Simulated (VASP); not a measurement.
**C: single point with PBE**

C:

```xyz
2
Lattice="0.0000 1.7752 1.7752 1.7752 0.0000 1.7752 1.7752 1.7752 0.0000" Properties=species:S:1:pos:R:3 pbc="T T T"
C     0.0000    0.0000    0.0000
C     0.8876    0.8876    0.8876
```

```json
{
 "Program": "VASP 6.6.1",
 "Task": "single point",
 "Functional": "PBE",
 "Potentials or basis": "VASP PAW PBE potentials, release 64 (C)",
 "Cutoff": "600 eV",
 "k mesh": "18 × 18 × 18",
 "Occupations": "gaussian, width 0.02 eV",
 "Spin": "no spin polarisation",
 "Dipole correction": "no",
 "Further INCAR settings": "ALGO = Normal; EDIFF = 1e-06; NBANDS = 11"
}
```

| Quantity | Value |
| --- | --- |
| Pressure | 8.1 GPa |
| Band gap on the k mesh | 4.18 eV (least direct gap 5.63 eV) |

Levels at points of the mesh, in eV from the valence-band top:
```tsv
k point	band 2	band 3	band 4	band 5	band 6	band 7
(0.00, 0.00, 0.00)	0.00	0.00	0.00	5.63	5.63	5.63
(0.50, 0.00, 0.00)	-13.53	-2.84	-2.84	8.52	8.52	9.04
(0.50, 0.50, 0.00)	-12.86	-6.38	-6.38	4.79	4.79	17.02
```

Wall time 18 s on 1 thread of Intel Xeon 8481C, with other jobs on the host, peak memory 0.14 GiB.

Caveat: the cell stands under pressure. A k mesh can miss the band edges.
